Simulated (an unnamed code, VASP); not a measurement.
## AlAg in VASP and in the unnamed code

INCAR

```
ALGO     = Normal         # electronic algorithm
EDIFF    = 1E-6           # SCF threshold, eV
ENCUT    = 520            # plane-wave cutoff, eV
ISIF     = 2              # what is computed and relaxed
ISMEAR   = -1             # smearing method
LASPH    = True           # aspherical terms in the spheres
LCHARG   = True           # write CHGCAR
LELF     = True           # ELF
LREAL    = False          # projectors in reciprocal space
LVHAR    = True         
LWAVE    = False          # write WAVECAR
NBANDS   = 14             # bands
NELM     = 100            # most SCF steps
PREC     = Accurate       # precision mode
SIGMA    = 0.1            # smearing width, eV
```

KPOINTS

```
k-points
0
Gamma
  7 7 4
```

Contents of POSCAR:

```
AlAg
1.0
    2.9263865500      0.0000000000      0.0000000000
   -1.4631932800      2.5343251000      0.0000000000
    0.0000000000      0.0000000000      4.4276044300
Al Ag
1 1
Direct
   -0.0068481447     -0.0262361215      0.5069684570
    0.6730144213      0.2826337437      0.0067272928
```

Input for the unnamed code:

```yaml
crystal:
  lattice:
    - [2.92638655, 0.0, 0.0]
    - [-1.46319328, 2.5343251, 0.0]
    - [0.0, 0.0, 4.42760443]
  atoms:
    - { symbol: Al, position: [-0.006848144705295172, -0.02623612151617462, 0.5069684570284171] }
    - { symbol: Ag, position: [0.6730144212759995, 0.282633743704034, 0.006727292844683794] }
kpoints:
  mp_grid:
    grid: [7, 7, 4]
hamiltonian:
  xc: lda
  pseudopotentials:
    kind: paw
scf:
  occupations:
    method: fermi_dirac
    width: 0.1
output:
  forces: true
```

Alike in both runs: task single point; functional LDA; k mesh 7 × 7 × 4; occupations fermi-dirac, width 0.1 eV; no spin polarisation.

|  | VASP | unnamed code |
| --- | --- | --- |
| version | VASP 6.6.1 | unnamed code |
| potentials or method | VASP PAW LDA potentials, release 64 (Al, Ag) | plane waves, PAW |
| plane-wave cutoff (eV) | 520 | 420 |
| valence electrons in the cell | 14 | 22 |

|  | VASP | unnamed code | unnamed code less VASP |
| --- | --- | --- | --- |
| rms of the force components (eV/Å) | 0.072 | 0.071 | -0.0009 |

LDA's correlation is that of Perdew and Zunger in VASP and of Perdew and Wang (1992) in the unnamed code. Atom by atom the forces differ by 0.001 eV/Å (rms over components). VASP's potentials hold 14 valence electrons a cell and the unnamed code's 22, so a difference there can come from the potentials and not from the codes.
